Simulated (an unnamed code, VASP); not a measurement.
## Two plane-wave programs on Si2BBr

Contents of INCAR:

```
ALGO = Fast
EDIFF = 1E-6
EDIFFG = -0.01
ENCUT = 600
GGA = PE
IBRION = 2
ISIF = 3
ISMEAR = 0
LASPH = True
LCHARG = False
LREAL = False
LWAVE = False
NELM = 100
NSW = 100
PREC = Accurate
SIGMA = 0.1
```

Contents of KPOINTS:

```
k-points
0
Gamma
  12 12 8
```

The input POSCAR:

```
Si2BBr
1.0
    3.8458726227      0.0000000000      0.0000000000
    0.0000000000      3.8458726227      0.0000000000
    0.0000000000      0.0000000000      5.8884222158
Si B Br
2 1 1
Direct
    0.5000000000      0.0000000000      0.2883366645
    0.0000000000      0.5000000000      0.2883366645
    0.0000000000      0.0000000000      0.2096504558
    0.5000000000      0.5000000000      0.6564343451
```

Input for the unnamed code:

```yaml
crystal:
  lattice:
    - [3.8458726227, 0.0, 0.0]
    - [0.0, 3.8458726227, 0.0]
    - [0.0, 0.0, 5.8884222158]
  atoms:
    - { symbol: Si, position: [0.5, 0.0, 0.2883366645] }
    - { symbol: Si, position: [0.0, 0.5, 0.2883366645] }
    - { symbol: B, position: [0.0, 0.0, 0.2096504558] }
    - { symbol: Br, position: [0.5, 0.5, 0.6564343451] }
basis:
  ecutwfc: 420
kpoints:
  mp_grid: { grid: [12, 12, 8] }
hamiltonian:
  xc: pbe
scf:
  occupations: { method: gaussian, width: 0.1 }
output:
  forces: true
  stress: true
  eigenvalues: true
relax:
  adjacent_minimum: "off"
  f_tol: 0.01
  max_steps: 80
  cell: { stress_tol: 0.05 }
```

Alike in both runs: task relaxation of cell and atoms; functional PBE; k mesh 12 × 12 × 8; occupations gaussian, width 0.1 eV; no spin polarisation.

|  | VASP | unnamed code |
| --- | --- | --- |
| version | VASP 6.6.1 | unnamed code |
| potentials or method | VASP PAW PBE potentials, release 64 (Si, B, Br) | scalar-relativistic, plane waves, PAW |
| plane-wave cutoff (eV) | 600 | 420 |
| valence electrons in the cell | 18 | 18 |

|  | VASP | unnamed code | unnamed code less VASP |
| --- | --- | --- | --- |
| gap on the k mesh at the Fermi level, each at its own relaxed structure (eV) | none | none | - |
| relaxed volume (Å³/atom) | 21.85 | 21.95 | +0.099 |
| relaxed length of the cell vector where the two differ most in proportion (Å) | 5.870 | 5.896 | +0.0255 |

A gap of «none» marks a metal or a gap that the smearing closes.

How long it took:

- unnamed code: 38 s of wall time on 1 thread of an Intel Xeon 6975P-C (Granite Rapids), started by `dft run input.yaml --threads 1 --pin off --max-ram 2048MiB --backend cpu --events-out ev --progress --plain --runs-dir out`.

Each time is that of a single run on a host shared with other jobs, which can slow it. The unnamed code's time covers its whole relaxation, of 4 steps. The unnamed code was a development build.
